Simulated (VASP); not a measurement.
## P: single point with PBEsol

The system is P, a slab with vacuum.

```
CELL_PARAMETERS angstrom
3.02162 0.00000 0.00000
0.00000 32.08477 0.00000
0.00000 0.00000 4.61439
ATOMIC_POSITIONS crystal
P 0.00000 0.96969 0.58262
P 0.00000 0.03031 0.41738
P 0.50000 0.03031 0.08262
P 0.50000 0.96969 0.91738
```

This cell differs from its parent crystal: strain -0.080 along x and y, +0.040 along z.

| Item | Value |
| --- | --- |
| Program | VASP 6.6.1 |
| Task | single point |
| Functional | PBEsol |
| Potentials or basis | VASP PAW PBE potentials, release 64 (P) |
| Cutoff | 520 eV |
| k mesh | 8 × 1 × 6 |
| Occupations | gaussian, width 0.05 eV |
| Spin | no spin polarisation |

| Item | Value |
| --- | --- |
| Largest force | 1.923 eV/Å |
| Band gap on the k mesh | 0.87 eV (least direct gap 1.01 eV) |

Forces in eV/Å, atoms in the order of the input:
```
P    0.000 -1.826  0.601
P    0.000  1.826 -0.601
P    0.000  1.826  0.601
P    0.000 -1.826 -0.601
```

Levels at points of the mesh, in eV from the valence-band top:
```tsv
k point	band 8	band 9	band 10	band 11	band 12	band 13
(0.00, 0.00, 0.00)	-1.92	-0.18	-0.11	1.28	2.79	3.89
(0.50, 0.00, 0.00)	-2.87	-1.86	-1.86	1.06	1.06	2.04
(0.00, 0.00, 0.50)	-1.65	-1.34	-1.34	3.50	3.50	4.20
(0.50, 0.00, 0.50)	-4.74	-0.76	-0.76	2.87	2.87	3.33
```

It took 4.2 min on 1 thread of Intel(R) Xeon(R) Platinum 8488C (Sapphire Rapids), on a shared host, peak memory 0.48 GiB.

Caveat: the cell differs from its parent crystal (strain -0.080 along x and y, +0.040 along z); there is no dipole correction, which matters where the two faces differ; the PAW data sets were made with another functional, which shifts forces and pressure a little.
